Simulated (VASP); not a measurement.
# NiGe2 (Pn-3m) in VASP: notebook

The runs below take NiGe2 through single point, with PBE.

Program: VASP 6.6.1. These are calculated values, not measurements. Logs are shortened: lines on timing, memory, paths and dates and some standing lists are left out, and cuts for length are marked.

## 1. The cell of the first run

It takes space group Pn-3m (No. 224, cubic). Conventional cell: a = 5.088 Å, b = 5.088 Å, c = 5.088 Å, α = 90.00°, β = 90.00°, γ = 90.00°. Within 2.9 Å of Ni (site symmetry -43m) lie 4 Ge at 2.20 Å. Within 2.9 Å of Ge (site symmetry -3m) lie 2 Ni at 2.20 Å.

The cell was generated, and may not be a known phase.

## 2. Single point, PBE

Contents of INCAR:

```
SYSTEM = NiGe2
PREC = Accurate
ENCUT = 600
EDIFF = 1E-6
ISMEAR = 0
SIGMA = 0.1
LREAL = .False.
LASPH = .True.
NELM = 120
ALGO = Normal
ISIF = 2
LWAVE = .False.
LCHARG = .False.
GGA = PE
NBANDS = 47
GGA_COMPAT = .False.
```

Contents of KPOINTS:

```
regular mesh
0
Gamma
  8 8 8
  0 0 0
```

Contents of POSCAR:

```
NiGe2
1.0
    5.0875585020      0.0000000000      0.0000000000
    0.0000000000      5.0875585020      0.0000000000
    0.0000000000      0.0000000000      5.0875585020
Ni Ge
2 4
Direct
    0.0000000000      0.0000000000      0.0000000000
    0.5000000000      0.5000000000      0.5000000000
    0.2500000000      0.2500000000      0.2500000000
    0.7500000000      0.7500000000      0.2500000000
    0.7500000000      0.2500000000      0.7500000000
    0.2500000000      0.7500000000      0.7500000000
```

Potentials or basis: VASP PAW PBE potentials, release 64 (Ni, Ge_d).

Command:

```console
$ cat potpaw_PBE.64/Ni/POTCAR potpaw_PBE.64/Ge_d/POTCAR > POTCAR
$ mpirun -np 1 vasp_std > vasp.out
```

OUTCAR:

```text
SYSTEM = NiGe2
   PREC = Accurate
   ENCUT = 600
   EDIFF = 1E-6
   ISMEAR = 0
   LREAL = .False.
   LASPH = .True.
   NELM = 120
   ISIF = 2
   GGA = PE

 ion  position               nearest neighbor table
   1  0.000  0.000  0.000-   3 2.20   4 2.20   5 2.20   6 2.20
   2  0.500  0.500  0.500-   3 2.20   4 2.20   5 2.20   6 2.20
   3  0.250  0.250  0.250-   1 2.20   2 2.20
   4  0.750  0.750  0.250-   1 2.20   2 2.20
   5  0.750  0.250  0.750-   1 2.20   2 2.20
   6  0.250  0.750  0.750-   1 2.20   2 2.20

  LATTYP: Found a simple cubic cell.
 ALAT       =     5.0875585020

  Lattice vectors:

 A1 = (   5.0875585020,   0.0000000000,   0.0000000000)
 A2 = (   0.0000000000,   5.0875585020,   0.0000000000)
 A3 = (   0.0000000000,   0.0000000000,   5.0875585020)

Analysis of symmetry for initial positions (statically):
=====================================================================
 Subroutine PRICEL returns:
 Original cell was already a primitive cell.

 Routine SETGRP: Setting up the symmetry group for a
 simple cubic supercell.

 Subroutine GETGRP returns: Found 48 space group operations
 (whereof 24 operations were pure point group operations)
 out of a pool of 48 trial point group operations.

The static configuration has the point symmetry T_d .
 The point group associated with its full space group is O_h .

Analysis of symmetry for dynamics (positions and initial velocities):
=====================================================================
 Subroutine PRICEL returns:
 Original cell was already a primitive cell.

 Routine SETGRP: Setting up the symmetry group for a
 simple cubic supercell.

 Subroutine GETGRP returns: Found 48 space group operations
 (whereof 24 operations were pure point group operations)
 out of a pool of 48 trial point group operations.

The dynamic configuration has the point symmetry T_d .
 The point group associated with its full space group is O_h .

 Subroutine INISYM returns: Found 48 space group operations
 (whereof 24 operations are pure point group operations),
 and found     1 'primitive' translations

----------------------------------------------------------------------------------------

                                     Primitive cell

  volume of cell :     131.6826

  direct lattice vectors                    reciprocal lattice vectors
[... 91 lines left out ...]
   LSORBIT =      F    spin-orbit coupling
   LASPH  =      T    aspherical Exc in radial PAW
   ENCUT  =  600.0 eV  44.10 Ry    6.64 a.u.  10.16 10.16 10.16*2*pi/ulx,y,z
   NELM   =    120;   NELMIN=  2; NELMDL= -5     # of ELM steps
   EDIFF  = 0.1E-05   stopping-criterion for ELM
   LREAL  =      F    real-space projection
[... 7 lines left out ...]
   TEBEG  =    0.0;   TEEND  =   0.0 temperature during run
   PSTRESS=    0.0 pullay stress
   NELECT =      76.0000    total number of electrons
   NUPDOWN=      -1.0000    fix difference up-down
   EMIN   =  10.00;   EMAX   =-10.00  energy-range for DOS
   EFERMI =   0.00;   METHOD = LEGACY
   ISMEAR =     0;   SIGMA  =   0.10  broadening in eV -4-tet -1-fermi 0-gaus
   EFERMI_NEDOS =   21; number of points for ismear=-14 and -15
   IALGO  =     38    algorithm
   IMIX   =      4    mixing-type and parameters
     AMIX     =   0.40;   BMIX     =  1.00
     AMIX_MAG =   1.60;   BMIX_MAG =  1.00
  volume/ion in A,a.u.               =      21.95       148.11
  Fermi-wavevector in a.u.,A,eV,Ry     =   1.363023  2.575741 25.277346  1.857833
  Thomas-Fermi vector in A             =   2.489462
   LORBIT       =      0    0 simple, 1 ext, 2 COOP (PROOUT), +10 PAW based schemes
   GGA     = PE    functional components
   LHFCALC =     F    Hartree Fock is set to
   AEXX    =    0.0000 exact exchange contribution
   IVDW    =     0    specifies the selected vdW correction
   LEPSILON=     F    determine dielectric tensor
   LRPA    =     F    only Hartree local field effects (RPA)
 non-spin polarized calculation
 Gauss-broadening in eV      SIGMA  =   0.10
  energy-cutoff  :      600.00
  volume of cell :      131.68
 maximum number of plane-waves:      4428
 NGX is ok and might be reduce to    42
   NGX = 21   NGY = 21   NGZ = 21

 number of electron      76.0000095 magnetization

 Free energy of the ion-electron system (eV)
  ---------------------------------------------------
  ext. energy  EPLUGINS =         0.00000000
  ---------------------------------------------------
  free energy    TOTEN  =       -26.61897768 eV

  energy without entropy =      -26.60477054  energy(sigma->0) =      -26.61187411

 E-fermi :   4.2762     XC(G=0):  -9.9687

 val. band max:        4.2742759317   @ k =   0.2500   0.2500   0.0000
 cond. band min:       4.3040844357   @ k =   0.2500   0.1250   0.0000
 fundamental gap:      0.0298085040
 Fermi energy:         4.2761810618

 k-point     1 :       0.0000    0.0000    0.0000
  band No.  band energies     occupation
      1     -20.5681      2.00000
      2     -20.5681      2.00000
      3     -20.5622      2.00000
      4     -20.5622      2.00000
      5     -20.5622      2.00000
      6     -20.5485      2.00000
[... 1189 lines left out ...]
     46       8.0323      0.00000
     47      11.7270      0.00000

 [... further k-points ...]

------------------------ aborting loop because EDIFF is reached ----------------------------------------

  FORCE on cell =-STRESS in cart. coord.  units (eV):
  Direction    XX          YY          ZZ          XY          YZ          ZX
  --------------------------------------------------------------------------------------
  -------------------------------------------------------------------------------------
  Total        0.1083011      0.1083011      0.1083011      0.0000000     -0.0000000      0.0000000
  in kB        1.3176961      1.3176961      1.3176961      0.0000000     -0.0000000      0.0000000
  external PRESSURE =       1.3176961 kB  Pullay stress =       0.0000000 kB

 VOLUME and BASIS-vectors are now :
 -----------------------------------------------------------------------------
  energy-cutoff  :      600.00
  volume of cell :      131.68
      direct lattice vectors                 reciprocal lattice vectors
     5.087558502  0.000000000  0.000000000     0.196557936  0.000000000  0.000000000
     0.000000000  5.087558502  0.000000000     0.000000000  0.196557936  0.000000000
     0.000000000  0.000000000  5.087558502     0.000000000  0.000000000  0.196557936

 POSITION                                       TOTAL-FORCE (eV/Angst)
 -----------------------------------------------------------------------------------
      0.00000      0.00000      0.00000        -0.000000      0.000000     -0.000000
      2.54378      2.54378      2.54378        -0.000000      0.000000     -0.000000
      1.27189      1.27189      1.27189         0.000000     -0.000000     -0.000000
      3.81567      3.81567      1.27189        -0.000000      0.000000      0.000000
      3.81567      1.27189      3.81567         0.000000      0.000000      0.000000
      1.27189      3.81567      3.81567        -0.000000     -0.000000      0.000000
 -----------------------------------------------------------------------------------
    total drift:                                0.000000      0.000000     -0.000000

  FREE ENERGIE OF THE ION-ELECTRON SYSTEM (eV)
  ---------------------------------------------------
  free  energy   TOTEN  =       -26.6189776841 eV

  energy  without entropy=      -26.6047705415  energy(sigma->0) =      -26.61187411
```

OSZICAR:

```text
N       E                     dE             d eps       ncg     rms          rms(c)
DAV:   1     0.849256916796E+03    0.84926E+03   -0.38119E+04  3878   0.435E+03
DAV:   2     0.141390566148E+03   -0.70787E+03   -0.68483E+03  3290   0.111E+03
DAV:   3    -0.163845530251E+02   -0.15778E+03   -0.15314E+03  3451   0.265E+02
DAV:   4    -0.286601237586E+02   -0.12276E+02   -0.12145E+02  3676   0.823E+01
DAV:   5    -0.290143617348E+02   -0.35424E+00   -0.35400E+00  3674   0.155E+01    0.163E+01
DAV:   6    -0.350301453541E+02   -0.60158E+01   -0.62592E+01  4062   0.775E+01    0.258E+01
DAV:   7    -0.269001786964E+02    0.81300E+01   -0.19115E+01  3619   0.518E+01    0.382E+00
DAV:   8    -0.267858246307E+02    0.11435E+00   -0.32958E+00  4201   0.156E+01    0.486E+00
DAV:   9    -0.266159775481E+02    0.16985E+00   -0.13130E+00  4047   0.104E+01    0.730E-01
DAV:  10    -0.266191960561E+02   -0.32185E-02   -0.80631E-02  3711   0.232E+00    0.390E-01
DAV:  11    -0.266188998612E+02    0.29619E-03   -0.39369E-03  4393   0.572E-01    0.189E-01
DAV:  12    -0.266189967773E+02   -0.96916E-04   -0.58181E-04  3725   0.223E-01    0.411E-02
DAV:  13    -0.266189823282E+02    0.14449E-04   -0.13361E-04  4129   0.133E-01    0.299E-02
DAV:  14    -0.266189778605E+02    0.44676E-05   -0.14800E-05  3738   0.365E-02    0.122E-02
DAV:  15    -0.266189776841E+02    0.17644E-06   -0.26814E-06  2725   0.106E-02
   1 F= -.26618978E+02 E0= -.26611874E+02  d E =-.142071E-01
```

Run time: 5.9 min. Hardware: 1 thread of Oxide Virtual Turin-like, shared host; peak memory 0.34 GiB.

What came out:

```
Free energy            : -26.6190 eV
Pressure               : 0.1 GPa
Band gap on the k mesh : zero (bands 38 and 39 overlap by 0.55 eV)
```

Spin polarisation is off, so any magnetic state and its effect on volume and gap are missing.

## 3. Single point, PBE

Contents of INCAR:

```
SYSTEM = NiGe2
PREC     = Accurate       ! precision mode
ENCUT    = 600            ! plane-wave cutoff, eV
EDIFF    = 1E-6           ! SCF threshold, eV
ISMEAR   = -4             ! smearing method
SIGMA    = 0.1            ! smearing width, eV
LREAL    = .FALSE.        ! projectors in reciprocal space
LASPH    = .TRUE.         ! aspherical terms in the spheres
NELM     = 120            ! most SCF steps
ALGO     = Normal         ! electronic algorithm
ISIF     = 2              ! what is computed and relaxed
LWAVE    = .FALSE.        ! write WAVECAR
LCHARG   = .FALSE.        ! write CHGCAR
GGA      = PE             ! functional
NBANDS   = 47             ! bands
GGA_COMPAT= .FALSE.
```

Contents of KPOINTS:

```
Automatic mesh
0
G
  8 8 8
  0 0 0
```

POSCAR, as its differences from that of step 2:

```diff
@@ -2,5 +2,5 @@
 1.0
-    5.0875585020      0.0000000000      0.0000000000
-    0.0000000000      5.0875585020      0.0000000000
-    0.0000000000      0.0000000000      5.0875585020
+    5.0877838546      0.0000000000      0.0000000000
+    0.0000000000      5.0877838546      0.0000000000
+    0.0000000000      0.0000000000      5.0877838546
 Ni Ge
```

Potentials or basis: VASP PAW PBE potentials, release 64 (Ni, Ge_d).

Command:

```console
$ cat potpaw_PBE.64/Ni/POTCAR potpaw_PBE.64/Ge_d/POTCAR > POTCAR
$ mpirun -np 1 vasp_std > vasp.out
```

OUTCAR:

```text
SYSTEM = NiGe2
   PREC = Accurate
   ENCUT = 600
   EDIFF = 1E-6
   ISMEAR = -4
   LREAL = .FALSE.
   LASPH = .TRUE.
   NELM = 120
   ISIF = 2
   GGA = PE

 ion  position               nearest neighbor table
   1  0.000  0.000  0.000-   3 2.20   4 2.20   5 2.20   6 2.20
   2  0.500  0.500  0.500-   3 2.20   4 2.20   5 2.20   6 2.20
   3  0.250  0.250  0.250-   1 2.20   2 2.20
   4  0.750  0.750  0.250-   1 2.20   2 2.20
   5  0.750  0.250  0.750-   1 2.20   2 2.20
   6  0.250  0.750  0.750-   1 2.20   2 2.20

  LATTYP: Found a simple cubic cell.
 ALAT       =     5.0877838546

  Lattice vectors:

 A1 = (   5.0877838546,   0.0000000000,   0.0000000000)
 A2 = (   0.0000000000,   5.0877838546,   0.0000000000)
 A3 = (   0.0000000000,   0.0000000000,   5.0877838546)

Analysis of symmetry for initial positions (statically):
=====================================================================
 Subroutine PRICEL returns:
 Original cell was already a primitive cell.

 Routine SETGRP: Setting up the symmetry group for a
[... 182 lines left out ...]

 val. band max:        4.3157506110   @ k =   0.5000   0.1250   0.1250
 cond. band min:       3.9939848928   @ k =   0.3750   0.0000   0.0000
 fundamental gap:     -0.3217657182
 Fermi energy:         4.2160969784

 k-point     1 :       0.0000    0.0000    0.0000
  band No.  band energies     occupation
      1     -20.5692      2.00000
      2     -20.5692      2.00000
      3     -20.5633      2.00000
      4     -20.5633      2.00000
      5     -20.5633      2.00000
      6     -20.5496      2.00000
[... 1189 lines left out ...]
     46       8.0290      0.00000
     47      11.7284      0.00000

 [... further k-points ...]

------------------------ aborting loop because EDIFF is reached ----------------------------------------

  FORCE on cell =-STRESS in cart. coord.  units (eV):
  Direction    XX          YY          ZZ          XY          YZ          ZX
  --------------------------------------------------------------------------------------
  -------------------------------------------------------------------------------------
  Total        0.1053672      0.1053672      0.1053672     -0.0000000     -0.0000000      0.0000000
  in kB        1.2818291      1.2818291      1.2818291     -0.0000000     -0.0000000      0.0000000
  external PRESSURE =       1.2818291 kB  Pullay stress =       0.0000000 kB

 VOLUME and BASIS-vectors are now :
 -----------------------------------------------------------------------------
  energy-cutoff  :      600.00
  volume of cell :      131.70
      direct lattice vectors                 reciprocal lattice vectors
     5.087783855  0.000000000  0.000000000     0.196549230  0.000000000  0.000000000
     0.000000000  5.087783855  0.000000000     0.000000000  0.196549230  0.000000000
     0.000000000  0.000000000  5.087783855     0.000000000  0.000000000  0.196549230

 POSITION                                       TOTAL-FORCE (eV/Angst)
 -----------------------------------------------------------------------------------
      0.00000      0.00000      0.00000         0.000000     -0.000000     -0.000000
      2.54389      2.54389      2.54389         0.000000      0.000000     -0.000000
      1.27195      1.27195      1.27195         0.000000     -0.000000      0.000000
      3.81584      3.81584      1.27195        -0.000000      0.000000      0.000000
      3.81584      1.27195      3.81584         0.000000      0.000000     -0.000000
      1.27195      3.81584      3.81584        -0.000000     -0.000000      0.000000
 -----------------------------------------------------------------------------------
    total drift:                                0.000000      0.000000     -0.000000

  FREE ENERGIE OF THE ION-ELECTRON SYSTEM (eV)
  ---------------------------------------------------
  free  energy   TOTEN  =       -26.5985668476 eV

  energy  without entropy=      -26.5985668476  energy(sigma->0) =      -26.59856685
```

stdout:

```text
POSCAR found type information on POSCAR NiGe
 POSCAR found :  2 types and       6 ions
 scaLAPACK will be used
 LDA part: xc-table for (Slater+PW92), standard interpolation
 POSCAR, INCAR and KPOINTS ok, starting setup
 FFT: planning ... GRIDC
 FFT: planning ... GRID_SOFT
 FFT: planning ... GRID
 WAVECAR not read
 entering main loop
 -----------------------------------------------------------------------------
|                                                                             |
|           W    W    AA    RRRRR   N    N  II  N    N   GGGG   !!!           |
|           W    W   A  A   R    R  NN   N  II  NN   N  G    G  !!!           |
|           W    W  A    A  R    R  N N  N  II  N N  N  G       !!!           |
|           W WW W  AAAAAA  RRRRR   N  N N  II  N  N N  G  GGG   !            |
|           WW  WW  A    A  R   R   N   NN  II  N   NN  G    G                |
|           W    W  A    A  R    R  N    N  II  N    N   GGGG   !!!           |
|                                                                             |
|     Tetrahedron method does not include variations of the Fermi             |
|     occupations, so forces and stress will be inaccurate. We suggest        |
|     using a different smearing scheme ISMEAR = 1 or 2 for metals in         |
|     relaxations.                                                            |
|                                                                             |
 -----------------------------------------------------------------------------
```

Run time: 7.6 min. Hardware: 1 thread of Oxide Virtual Turin-like, shared host; peak memory 0.35 GiB.

What came out:

* Free energy: -26.5986 eV
* Pressure: 0.1 GPa
* Band gap on the k mesh: zero (bands 38 and 39 overlap by 0.55 eV)

Caveat: tetrahedron occupations give inexact forces and stress in metals.

## 4. Single point, PBE, collinear spin, ferromagnetic start

This run uses another cell than the first one, of 21.85 Å³/atom.

Contents of INCAR:

```
SYSTEM = NiGe2
PREC = Accurate
ENCUT = 600
EDIFF = 1E-6
ISMEAR = 0
SIGMA = 0.1
LREAL = .False.
LASPH = .True.
NELM = 200
ALGO = Normal
ISIF = 2
LWAVE = .False.
LCHARG = .False.
ISPIN = 2
MAGMOM = 2 2 0 0 0 0
LORBIT = 11
LMAXMIX = 4
GGA = PE
NBANDS = 51
GGA_COMPAT = .False.
```

Contents of KPOINTS:

```
regular mesh
0
Gamma
  4 4 4
  0 0 0
```

POSCAR, as its differences from that of step 3:

```diff
@@ -2,5 +2,5 @@
 1.0
-    5.0877838546      0.0000000000      0.0000000000
-    0.0000000000      5.0877838546      0.0000000000
-    0.0000000000      0.0000000000      5.0877838546
+    5.0797773911      0.0000000000      0.0000000000
+    0.0000000000      5.0797773911      0.0000000000
+    0.0000000000      0.0000000000      5.0797773911
 Ni Ge
```

Command:

```console
$ cat potpaw_PBE.64/Ni/POTCAR potpaw_PBE.64/Ge_d/POTCAR > POTCAR
$ mpirun -np 1 vasp_std > vasp.out
```

Run time: 3.7 min. Hardware: 1 thread of Oxide Virtual Turin-like, shared host; peak memory 0.33 GiB.

It converged, with:

```yaml
Free_energy: -26.6067 eV
Pressure: 0.2 GPa
Band_gap_on_the_k_mesh: zero (filled and empty bands overlap)
Net_moment: 0.00 μB per cell
Valence_electrons_inside_the_program's_atomic_spheres: Ni 9.58; Ge 12.24
```

Levels at points of the mesh, in eV from the Fermi level:
Spin up:
```
           k point  band 34  band 35  band 36  band 37  band 38  band 39  band 40  band 41  band 42  band 43
(0.00, 0.00, 0.00)    -2.07    -2.07    -0.45    -0.45     0.32     0.32     0.32     1.45     1.45     1.45
(0.50, 0.00, 0.00)    -1.81    -1.63    -1.63    -0.73    -0.73    -0.03    -0.03     1.89     1.89     2.49
(0.50, 0.50, 0.00)    -2.46    -1.39    -1.39    -0.33    -0.33     0.27     0.27     0.78     0.78     3.16
(0.50, 0.50, 0.50)    -2.30    -2.30    -1.85    -1.85    -1.85     3.50     3.50     3.50     3.64     3.64
```
Spin down:
```tsv
k point	band 36	band 37	band 38	band 39	band 40	band 41
(0.00, 0.00, 0.00)	-0.45	-0.45	0.32	0.32	0.32	1.45
(0.50, 0.00, 0.00)	-1.63	-0.73	-0.73	-0.03	-0.03	1.89
(0.50, 0.50, 0.00)	-1.39	-0.33	-0.33	0.27	0.27	0.78
(0.50, 0.50, 0.50)	-1.85	-1.85	-1.85	3.50	3.50	3.50
```

Caveat: the moments typed at the start vanished in this run.

(Part 1 of 2 ends here.)

The gap in the log of VASP goes by the Fermi energy; the results here count the filled bands.